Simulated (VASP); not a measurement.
## AgCl: vibrations by perturbation theory with LDA

Crystal: AgCl.

```
CELL_PARAMETERS angstrom
0.00000 2.67748 2.67748
2.67748 0.00000 2.67748
2.67748 2.67748 0.00000
ATOMIC_POSITIONS crystal
Ag 0.00000 0.00000 0.00000
Cl 0.50000 0.50000 0.50000
```

| Property | Result |
| --- | --- |
| Program | VASP 6.6.1 |
| Task | vibrations by perturbation theory |
| Functional | LDA |
| Potentials or basis | VASP PAW LDA potentials, release 64 (Ag, Cl) |
| Cutoff | 500 eV |
| k mesh | 8 × 8 × 8 |
| Occupations | gaussian, width 0.01 eV |
| Spin | no spin polarisation |
| Dipole correction | no |
| Further INCAR settings | ALGO = Normal; EDIFF = 1e-08; IBRION = 8; NSW = 1 |

```
Electronic dielectric tensor (diagonal)                 : 5.77
Born charges (mean of the diagonal)                     : Ag +1.41; Cl -1.41 e
Highest phonon frequency at Γ, LO-TO splitting left out : 131 cm⁻¹
```

Phonon frequencies in cm⁻¹ (negative: imaginary):
```
              q point        frequencies
(0.000, 0.000, 0.000)  0 0 0 131 131 131
```

Electronic dielectric tensor:
```
5.77 0.00 0.00
0.00 5.77 0.00
0.00 0.00 5.77
```

Born effective charge tensors (e):
atom 1, Ag
```
1.41 0.00 0.00
0.00 1.41 0.00
0.00 0.00 1.41
```
atom 2, Cl
```
-1.41  0.00  0.00
 0.00 -1.41  0.00
 0.00  0.00 -1.41
```

Run time: 5.8 min on 1 thread of Intel Xeon 8481C, with other jobs on the host, peak memory 0.21 GiB.
